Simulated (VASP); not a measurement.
Runs of VASP 6.6.1 on Mg. The structure is that of space group I4/mmm (No. 139), or close to it. The cells are those of the table. 

```tsv
cell	gap on the mesh (eV)	pressure (GPa)
a = 3.311 Å, angles 107.9, 107.9, 112.7°, 1 atom	none	-5.1
a = 3.274 Å, angles 106.9, 106.9, 114.7°, 1 atom	none	-4.5
a = 3.203 Å, angles 105.0, 105.0, 118.8°, 1 atom	none	-2.6
a = 3.238 Å, angles 106.0, 106.0, 116.7°, 1 atom	none	(a)
```

Alike in all rows: task single point; level PBEsol; potentials or basis VASP PAW PBE potentials, release 64 (Mg); no spin polarisation; k mesh 18 × 18 × 18; cutoff (eV) 520; smearing gaussian 0.15 eV.

**Question.** Estimate the missing entries.

**Answer.** (a) -3.7.

Caveats: the PAW data sets were made with another functional, which shifts forces and pressure a little; the cell stands under tension (at least some runs).

A gap of «none» marks levels without a gap at the run's occupations.

Timing: 4 timed runs behind this (PBEsol single point) took 20 to 59 s of wall time each, on one MPI rank of AMD EPYC 9R45 (Zen 5) or Intel Xeon 8481C. Launch command: `mpirun -np 1 vasp_std > vasp.out`. The hosts were shared with other jobs, which can slow a run.
